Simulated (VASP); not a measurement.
Here is a VASP 6.6.1 calculation.

File INCAR:

```
SYSTEM = In4BiP3
  PREC = Accurate
  ENCUT = 520
  EDIFF = 1E-6
  ISMEAR = -1
  SIGMA = 0.02
  LREAL = .FALSE.
  LASPH = .TRUE.
  NELM = 80
  ALGO = Normal
  ISIF = 2
  LWAVE = .FALSE.
  LCHARG = .FALSE.
  GGA = PE
  NBANDS = 51
```

KPOINTS

```
Automatic mesh
0
G
  4 4 4
  0 0 0
```

File POSCAR:

```
In4BiP3
1.0
    6.1807925547      0.0000000000      0.0000000000
    0.0000000000      6.1807925547      0.0000000000
    0.0000000000      0.0000000000      6.1807925547
P In Bi
3 4 1
Direct
    0.5000000000      0.0000000000      0.0000000000
    0.0000000000      0.5000000000      0.0000000000
    0.0000000000      0.0000000000      0.5000000000
    0.2350768770      0.7649231230      0.7649231230
    0.7649231230      0.2350768770      0.7649231230
    0.7649231230      0.7649231230      0.2350768770
    0.2350768770      0.2350768770      0.2350768770
    0.5000000000      0.5000000000      0.5000000000
```

Potentials or basis: VASP PAW PBE potentials, release 64 (P, In_d, Bi_d).

Command:

```bash
$ cat potpaw_PBE.64/P/POTCAR potpaw_PBE.64/In_d/POTCAR potpaw_PBE.64/Bi_d/POTCAR > POTCAR
$ mpirun -np 1 vasp_std > vasp.out
```

**Question.** Predict the largest force.

**Answer.** 0.009 eV/Å.

**Question.** Estimate the pressure.

**Answer.** 0.0 GPa.

**Question.** What does it give for the band gap on the k mesh?

**Answer.** Zero (filled and empty bands touch).

Forces in eV/Å, atoms in the order of the input:
```
P    0.000  0.000  0.000
P    0.000  0.000  0.000
P    0.000  0.000  0.000
In   0.005 -0.005 -0.005
In  -0.005  0.005 -0.005
In  -0.005 -0.005  0.005
In   0.005  0.005  0.005
Bi   0.000  0.000  0.000
```

Caveat: spin-orbit coupling is left out, which moves the levels of the heavy elements.

Timing: the PBE single point behind this (8 atoms in its input) took 2.1 min of wall time on one MPI rank of Intel Xeon 8481C. The host was shared with other jobs.
